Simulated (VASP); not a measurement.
Here is a VASP 6.6.1 calculation.

Contents of INCAR:

```
SYSTEM = Si23C24
PREC     = Accurate       ! precision mode
ENCUT    = 520            ! plane-wave cutoff, eV
EDIFF    = 1E-6           ! SCF threshold, eV
ISMEAR   = -1             ! smearing method
SIGMA    = 0.05           ! smearing width, eV
LREAL    = Auto         
LASPH    = .True.         ! aspherical terms in the spheres
NELM     = 150            ! most SCF steps
ALGO     = Normal         ! electronic algorithm
ISIF     = 2              ! what is computed and relaxed
LWAVE    = .False.        ! write WAVECAR
LCHARG   = .False.        ! write CHGCAR
ISPIN    = 2              ! spin polarisation
MAGMOM   = 0 0 0 0 0 0 0 0 0 0 0 0 0 0 0 0 0 0 0 0 0 0 0 0 0 0 0 0 0 0 0 0 0 0 0 0 0 0 0 0 0 0 0 0 0 0 0 0.25 0.25 0 0 0.25 0 0 0 0 0 0 0 0 0 0 0 0 0.25 0 0 0 0 0 0 0.25 0.25 0 0 0.25 0.25 0 0 0 0 0 0 0 0 0 0 0 0 0 0 0 0 0 ! initial moments
LORBIT   = 11             ! projections on sites
NUPDOWN  = 2.0            ! fixed moment
GGA      = PS             ! functional
NBANDS   = 245            ! bands
ISYM     = 0            
LUSENCCL = .False.
```

Contents of KPOINTS:

```
Automatic mesh
0
Gamma
  1 1 1
  0.25 0.25 0.25
```

POSCAR

```
Si23C24
1.0
    9.2342040000      0.0000000000      0.0000000000
    0.0000000000     10.6627400000      0.0000000000
    0.0000000000      0.0000000000     10.0759470000
Si C
46 48
Direct
    0.9995160000      0.9989580000      0.5008460000
    0.3329500000      0.9982880000      0.4975230000
    0.1668800000      0.2497990000      0.5008030000
    0.9990470000      0.5021790000      0.5017680000
    0.6665570000      0.9998080000      0.5006990000
    0.4985010000      0.2504860000      0.4999430000
    0.1652950000      0.7477170000      0.5005330000
    0.8328600000      0.2501150000      0.5000490000
    0.6661330000      0.5021660000      0.5014030000
    0.5012750000      0.7485160000      0.5003910000
    0.8331080000      0.7506180000      0.5000870000
    0.0016740000      0.1640260000      0.2526900000
    0.1693170000      0.4175570000      0.2516080000
    0.9995880000      0.6663750000      0.2498820000
    0.6650140000      0.1645500000      0.2517710000
    0.4997750000      0.4182570000      0.2507400000
    0.3334870000      0.6673580000      0.2485200000
    0.1655940000      0.9163650000      0.2503830000
    0.8336080000      0.4166950000      0.2505960000
    0.6672670000      0.6675020000      0.2498590000
    0.5000180000      0.9177480000      0.2506220000
    0.8330640000      0.9165370000      0.2502000000
    0.1663960000      0.0822370000      0.7492390000
    0.9993780000      0.3332610000      0.7497320000
    0.4996350000      0.0824350000      0.7493680000
    0.3331760000      0.3312370000      0.7485690000
    0.1655430000      0.5829320000      0.7486110000
    0.9996040000      0.8329970000      0.7500660000
    0.8330630000      0.0831170000      0.7502050000
    0.6670720000      0.3335470000      0.7495110000
    0.5008200000      0.5831030000      0.7485850000
    0.3330730000      0.8320070000      0.7489180000
    0.8331400000      0.5836600000      0.7506800000
    0.6666610000      0.8331520000      0.7500550000
    0.9998180000      0.9997110000      0.9999420000
    0.3331590000      0.0001210000      0.9992110000
    0.1681920000      0.2480480000      0.9984160000
    0.9999330000      0.4996080000      0.9998190000
    0.6663250000      0.9998430000      0.0000440000
    0.4997710000      0.2489430000      0.9984780000
    0.3334650000      0.4993580000      0.9982110000
    0.1663720000      0.7498490000      0.9992370000
    0.8332850000      0.2496720000      0.0002620000
    0.6673160000      0.5000640000      0.9999680000
    0.5002170000      0.7501790000      0.9992480000
    0.8333420000      0.7500740000      0.0000880000
    0.9991460000      0.9992500000      0.1873450000
    0.3320700000      0.9845780000      0.1811860000
    0.1512390000      0.2568850000      0.1816600000
    0.9996100000      0.4998330000      0.1867310000
    0.6667380000      0.9995000000      0.1873350000
    0.5167280000      0.2584460000      0.1803120000
    0.3338280000      0.5004330000      0.1870530000
    0.1651690000      0.7486050000      0.1859790000
    0.8335870000      0.2500980000      0.1878850000
    0.6681740000      0.5019200000      0.1869310000
    0.5008340000      0.7498850000      0.1860200000
    0.8334890000      0.7503590000      0.1873390000
    0.9993130000      0.9993630000      0.6876230000
    0.3329200000      0.9985980000      0.6868870000
    0.1652910000      0.2491960000      0.6885890000
    0.9988050000      0.5001070000      0.6881220000
    0.6666380000      0.9995690000      0.6875440000
    0.5007940000      0.2492650000      0.6882710000
    0.3332150000      0.4984330000      0.7040460000
    0.1657810000      0.7492680000      0.6871660000
    0.8331450000      0.2496190000      0.6871760000
    0.6673810000      0.5002910000      0.6878210000
    0.5003820000      0.7495290000      0.6871260000
    0.8330500000      0.7499130000      0.6873840000
    0.9993660000      0.1653540000      0.4391220000
    0.3323480000      0.1661900000      0.4540130000
    0.1506770000      0.4105940000      0.4343380000
    0.9986070000      0.6670670000      0.4376660000
    0.6668740000      0.1664260000      0.4386560000
    0.5153500000      0.4109980000      0.4336390000
    0.3335430000      0.6809840000      0.4311250000
    0.1654180000      0.9153960000      0.4377850000
    0.8332130000      0.4168180000      0.4384820000
    0.6677230000      0.6673360000      0.4375840000
    0.5009850000      0.9164390000      0.4379980000
    0.8330700000      0.9168700000      0.4380530000
    0.1663460000      0.0821680000      0.9369620000
    0.9994520000      0.3331800000      0.9375510000
    0.4999930000      0.0826020000      0.9371740000
    0.3335100000      0.3320920000      0.9380630000
    0.1661960000      0.5829640000      0.9381160000
    0.9997640000      0.8332250000      0.9377180000
    0.8331710000      0.0831500000      0.9381970000
    0.6679110000      0.3338020000      0.9371040000
    0.5007480000      0.5831750000      0.9383340000
    0.3332410000      0.8321100000      0.9364180000
    0.8336880000      0.5835640000      0.9381220000
    0.6669430000      0.8333690000      0.9377230000
```

Potentials or basis: VASP PAW PBE potentials, release 64 (Si, C).

Launch:

```sh
$ cat potpaw_PBE.64/Si/POTCAR potpaw_PBE.64/C/POTCAR > POTCAR
$ mpirun -np 1 vasp_std > vasp.out
```

Question: Predict the largest force.

Answer: 0.302 eV/Å.

Question: Predict the pressure.

Answer: 1.3 GPa.

Stress tensor (GPa, compression positive):
```
 0.81  0.34 -0.25
 0.34  1.60  0.10
-0.25  0.10  1.63
```

Caveat: the PAW data sets were made with another functional, which shifts forces and pressure a little; the total moment is fixed, so each spin has its own Fermi level and the state may be an excited one.

The PBEsol single point behind this (94 atoms in its input) took 15 min of wall time on one NVIDIA H100 GPU, with one MPI rank of AMD EPYC 7R13 (Zen 3). The host and GPU were shared with other jobs, which can slow a run.
